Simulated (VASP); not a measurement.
A run of VASP 6.6.1 is set up as follows.

Contents of INCAR:

```
PREC = Accurate ; ENCUT = 1340
EDIFF = 1E-6 ; ISMEAR = -1
SIGMA = 0.02 ; LREAL = F
LASPH = T ; NELM = 120
ALGO = Normal ; ISIF = 2
LWAVE = F ; LCHARG = F
GGA = PE ; NBANDS = 55
GGA_COMPAT = F
```

Contents of KPOINTS:

```
regular mesh
0
Gamma
  6 6 6
```

POSCAR

```
Ga2O3
1.0
    2.5287808758      1.4599923194      4.5409449893
   -2.5287808758      1.4599923194      4.5409449893
    0.0000000000     -2.9199846388      4.5409449893
Ga O
4 6
Direct
    0.3558404619      0.3558404619      0.3558404619
    0.1441595381      0.1441595381      0.1441595381
    0.6441595381      0.6441595381      0.6441595381
    0.8558404619      0.8558404619      0.8558404619
    0.5531316629      0.9468683371      0.2500000000
    0.2500000000      0.5531316629      0.9468683371
    0.9468683371      0.2500000000      0.5531316629
    0.4468683371      0.0531316629      0.7500000000
    0.7500000000      0.4468683371      0.0531316629
    0.0531316629      0.7500000000      0.4468683371
```

Potentials or basis: VASP PAW PBE potentials, release 64 (Ga_d, O_h).

Launch:

```bash
$ cat potpaw_PBE.64/Ga_d/POTCAR potpaw_PBE.64/O_h/POTCAR > POTCAR
$ mpirun -np 1 vasp_std > vasp.out
```

(1) Predict the pressure.

(2) What does it give for the largest force?

Results:

(1) 0.7 GPa.

(2) 0.017 eV/Å.

The PBE single point behind this (10 atoms in its input) needed 11 min of wall time on one MPI rank of Intel Xeon Platinum 8488C (Sapphire Rapids). The host was shared, so the time is rough.
